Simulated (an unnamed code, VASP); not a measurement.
**WS2 in VASP and in the unnamed code**

INCAR

```
  PREC = Accurate
  ENCUT = 400
  EDIFF = 1E-6
  ISMEAR = 0
  SIGMA = 0.04
  LREAL = F
  LASPH = T
  NELM = 120
  ALGO = Normal
  ISIF = 2
  LWAVE = F
  LCHARG = F
  LDIPOL = T
  IDIPOL = 3
  DIPOL = 0.5 0.5 0.377
  GGA = PS
  IVDW = 13
  NBANDS = 20
  GGA_COMPAT = F
  NELMDL = -8
```

Contents of KPOINTS:

```
regular mesh
0
Gamma
  12 12 1
```

File POSCAR:

```
WS2
1.0
    3.1601062658      0.0000000000      0.0000000000
   -1.5800531329      2.7367323049      0.0000000000
    0.0000000000      0.0000000000     24.5400000000
S W
2 1
Direct
    0.6666666667      0.3333333333      0.3135942791
    0.6666666667      0.3333333333      0.4406468148
    0.3333333333      0.6666666667      0.3771241701
```

Input for the unnamed code:

```yaml
crystal:
  lattice:
    - [3.1601062658, 0.0, 0.0]
    - [-1.5800531329, 2.7367323049, 0.0]
    - [0.0, 0.0, 24.54]
  atoms:
    - { symbol: S, position: [0.6666666667, 0.3333333333, 0.3135942791] }
    - { symbol: W, position: [0.3333333333, 0.6666666667, 0.3771241701] }
    - { symbol: S, position: [0.6666666667, 0.3333333333, 0.4406468148] }
basis:
  ecutwfc: 420
kpoints:
  mp_grid: { grid: [12, 12, 1] }
hamiltonian:
  xc: pbesol
  dispersion: d4
  pseudopotentials: { kind: paw, paw: { folder: soft_1 } }
scf:
  occupations: { method: gaussian, width: 0.04 }
  n_extra_bands: 7
  max_iter: 160
output:
  forces: true
  eigenvalues: true
  write_density: true
  write_potential: true
  elf: true
  volumetric_format: npy
efield:
  axis: 3
  dipole_correction: true
```

Alike in both runs: task single point; functional PBEsol; dispersion D4; k mesh 12 × 12 × 1; occupations gaussian, width 0.04 eV; no spin polarisation.

```csv
,VASP,unnamed code
version,VASP 6.6.1,unnamed code
potentials or method,"VASP PAW PBE potentials, release 64 (S, W_sv), cutoff 400 eV","scalar-relativistic, plane waves, PAW"
valence electrons in the cell,26,26
```

```tsv
	VASP	unnamed code	unnamed code less VASP
gap on the k mesh at the Fermi level (eV)	1.87	1.86	-0.003
least direct gap on the mesh (eV)	1.87	1.86	-0.003
rms of the force components (eV/Å)	0.015	0.007	-0.0083
```

VASP's potentials were made for PBE, not for PBEsol, and the unnamed code warns of the same on its side. The unnamed code's warnings: xc potential rough in thin density.

Spin-orbit coupling is off throughout.

Run times:

|  | VASP | unnamed code |
| --- | --- | --- |
| wall time | not given | 5 s |
| run on | 1 core | 2 threads |
| processor | Intel Xeon 8259CL | Arm Neoverse V2 |
| launch command | `mpirun -np 1 vasp_std > vasp.out` | `dft run input.yaml --threads 2 --pin off --max-ram 5120MiB --backend cpu --events-out ev --progress --plain --runs-dir out` |

Each time is that of a single run on a shared host, so it is rough. A run may also have computed things that aren't shown. The unnamed code was a development build. These times show the scale of the cost.
